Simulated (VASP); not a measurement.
A run of VASP 6.6.1:

Contents of POSCAR:

```
YIn
1.0
    3.6908586564      0.0000000000      0.0000000000
    0.0000000000      3.6908586564      0.0000000000
    0.0000000000      0.0000000000      4.0599445221
Y In
1 1
Direct
    0.5000000000      0.5000000000      0.5000000000
    0.0000000000      0.0000000000      0.0000000000
```

File INCAR.step1:

```
PREC = Accurate
ENCUT = 520
ISMEAR = 0
SIGMA = 0.15
LREAL = F
LASPH = T
NELM = 60
NBANDS = 19
GGA = PE
ALGO = Normal
EDIFF = 1E-4
LWAVE = T
LCHARG = F
```

File INCAR.step2:

```
PREC = Accurate
ENCUT = 520
EDIFF = 1E-7
ISMEAR = 0
SIGMA = 0.15
LREAL = F
LASPH = T
NELM = 60
ALGO = Normal
ISIF = 2
LWAVE = F
LCHARG = F
METAGGA = R2SCAN
LMIXTAU = T
NBANDS = 19
ISTART = 1
```

KPOINTS

```
regular mesh
0
Gamma
  14 14 14
```

Potentials or basis: VASP PAW PBE potentials, release 64 (Y_sv, In_d).

Run with:

```console
$ cat potpaw_PBE.64/Y_sv/POTCAR potpaw_PBE.64/In_d/POTCAR > POTCAR
$ cp INCAR.step1 INCAR
$ mpirun -np 1 vasp_std > vasp.out
$ cp INCAR.step2 INCAR
$ mpirun -np 1 vasp_std > vasp.out
```

Hardware: 1 thread of Oxide Virtual Turin-like Processor, on a shared host.

**Question.** Estimate the wall time of this run.

**Answer.** Run time: 21 min on 1 thread of Oxide Virtual Turin-like Processor, on a shared host, peak memory 0.42 GiB. Counts: k points 288.
